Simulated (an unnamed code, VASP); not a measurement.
**TaN in VASP and in the unnamed code**

```xyz
2
Lattice="0.0000 2.0272 2.0272 2.0272 0.0000 2.0272 2.0272 2.0272 0.0000" Properties=species:S:1:pos:R:3 pbc="T T T"
Ta    0.0000    0.0000    0.0000
N     2.0272    2.0272    2.0272
```

Alike in both runs: task single point; functional PBE; k mesh 8 × 8 × 8; occupations gaussian, width 0.1 eV; no spin polarisation.

|  | VASP | unnamed code |
| --- | --- | --- |
| version | VASP 6.6.1 | unnamed code |
| potentials or method | VASP PAW PBE potentials, release 64 (Ta_pv, N), cutoff 600 eV | scalar-relativistic, plane waves, PAW |
| valence electrons in the cell | 16 | 18 |

The unnamed code gave:

| Item | Value |
| --- | --- |
| gap on the k mesh at the Fermi level (eV) | none |
| pressure (GPa) | 149.2 |

Problem. Estimate VASP's values.

Solution. gap on the k mesh at the Fermi level (eV): none; pressure (GPa): 152.4.

A gap of «none» marks a metal or a gap that the smearing closes. Both programs put the cell under a high pressure, so it lies far from rest at this level. VASP's potentials hold 16 valence electrons a cell and the unnamed code's 18, so a difference there can come from the potentials and not from the codes.

Neither program's run includes spin-orbit coupling. Noted on VASP's run: the cell as given lies far from equilibrium.

How long it took:

- unnamed code: 2.3 s of wall time on 1 thread (processor not recorded), started by `dft run input.yaml --threads 1 --pin off --max-ram 1331MiB --backend cpu --events-out ev --progress --plain --runs-dir out`.

Each time is that of a single run on a host shared with other jobs, which can slow it. A run may also have computed things that aren't shown. The unnamed code was a development build.
